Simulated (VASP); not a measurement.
Runs of VASP 6.6.1 on Al. The structure is that of space group Im-3m (No. 229), or close to it. The cells are those of the table. This isn't the form of Al at room conditions, which is fcc.

```csv
task,level,potentials or basis,cell,cutoff (eV),smearing,gap on the mesh (eV),pressure (GPa)
electric field gradients,PBEsol,"VASP PAW PBE potentials, release 64 (Al)","a = 2.802 Å, angles 109.5°, 1 atom",400,gaussian 0.15 eV,none,-1.4
electric field gradients,PBEsol,"VASP PAW PBE potentials, release 64 (Al)","a = 2.839 Å, angles 109.5°, 1 atom",400,fermi-dirac 0.05 eV,none,-3.8
single point,PBEsol,"VASP PAW PBE potentials, release 64 (Al)","a = 2.839 Å, angles 109.5°, 1 atom",500,fermi-dirac 0.05 eV,none,-3.8
electric field gradients,LDA,"VASP PAW LDA potentials, release 64 (Al)","a = 2.764 Å, angles 109.5°, 1 atom",400,fermi-dirac 0.05 eV,none,-0.1
electric field gradients,PBEsol,"VASP PAW PBE potentials, release 64 (Al)","a = 2.802 Å, angles 109.5°, 1 atom",400,fermi-dirac 0.05 eV,none,-1.4
single point,LDA,"VASP PAW LDA potentials, release 64 (Al)","a = 2.802 Å, angles 109.5°, 1 atom",500,fermi-dirac 0.05 eV,none,-2.9
single point,PBEsol,"VASP PAW PBE potentials, release 64 (Al)","a = 2.802 Å, angles 109.5°, 1 atom",500,fermi-dirac 0.05 eV,none,-1.4
single point,PBE,"VASP PAW PBE potentials, release 64 (Al)","a = 2.802 Å, angles 109.5°, 1 atom",500,fermi-dirac 0.05 eV,none,0.0
single point,r2SCAN,"VASP PAW PBE potentials, release 64 (Al)","a = 2.802 Å, angles 109.5°, 1 atom",550,fermi-dirac 0.05 eV,none,(a)
single point,LDA,"VASP PAW LDA potentials, release 64 (Al)","a = 2.802 Å, angles 109.5°, 1 atom",500,methfessel-paxton 0.001 eV,none,-2.9
electric field gradients,LDA,"VASP PAW LDA potentials, release 64 (Al)","a = 2.802 Å, angles 109.5°, 1 atom",400,fermi-dirac 0.05 eV,none,-2.9
single point,LDA,"VASP PAW LDA potentials, release 64 (Al)","a = 2.764 Å, angles 109.5°, 1 atom",500,fermi-dirac 0.05 eV,none,-0.1
```

Alike in all rows: no spin polarisation; k mesh 19 × 19 × 19.

Task: Fill in the values left out.

Result: (a) -3.5.

Caveats: the PAW data sets were made with another functional, which shifts forces and pressure a little (at least some runs); the cell stands under tension (at least some runs).

A gap of «none» marks levels without a gap at the run's occupations.

Time and hardware: 12 timed runs behind this took 14 to 72 s of wall time each (median 19 s), on one MPI rank of Intel Xeon 8259CL. Among them: LDA single point (3 runs), 18 to 20 s each; PBE single point, 22 s; PBEsol single point (2 runs), 24 to 28 s each; r2SCAN single point, 72 s. Launch command: `mpirun -np 1 vasp_std > vasp.out`. Each time covers all that its run computed. The hosts were shared, so the times are rough.
